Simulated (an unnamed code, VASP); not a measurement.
# Ga3As2N in VASP and in the unnamed code

```
Ga As N
1.0
    -1.89942    1.89942    7.94342
     1.89942   -1.89942    7.94342
     1.89942    1.89942   -7.94342
Ga As N
3 2 1
Direct
  0.81082 0.81082 0.00000
  0.18918 0.18918 0.00000
  0.50000 0.50000 0.00000
  0.09427 0.59427 0.50000
  0.40573 0.90573 0.50000
  0.75000 0.25000 0.50000
```

Alike in both runs: functional PBE; k mesh 6 × 6 × 6; occupations gaussian, width 0.1 eV; no spin polarisation.

The unnamed code relaxed the structure, and its values are those at the end. VASP's run is a single point on that final structure, the one shown.

```csv
,VASP,unnamed code
version,VASP 6.6.1,unnamed code
potentials or method,"VASP PAW PBE potentials, release 64 (Ga_d, As, N)","scalar-relativistic, plane waves, PAW"
plane-wave cutoff (eV),520,420
valence electrons in the cell,54,74
```

```csv
,VASP,unnamed code,unnamed code less VASP
gap on the k mesh at the Fermi level (eV),none,none,-
pressure (GPa),0.3,0.0,-0.24
```

A gap of «none» marks a metal or a gap that the smearing closes. VASP's potentials hold 54 valence electrons a cell and the unnamed code's 74, so a difference there can come from the potentials and not from the codes.

The k mesh is coarse, so the values compare programs but aren't converged.

Run times:

|  | VASP | unnamed code |
| --- | --- | --- |
| wall time | not given | 181 s |
| run on | 1 core | 1 thread |
| processor | Intel Xeon 6975P-C (Granite Rapids) | AMD EPYC (Zen 3) |
| launch command | `mpirun -np 1 vasp_std > vasp.out` | `dft run input.yaml --threads 1 --pin off --max-ram 2560MiB --backend cpu --events-out ev --progress --plain --runs-dir out` |

Each run was timed once on a host shared with other jobs, which can slow it. The unnamed code's time covers its whole relaxation, of 6 steps. The unnamed code was a development build. These times show the scale of the cost.
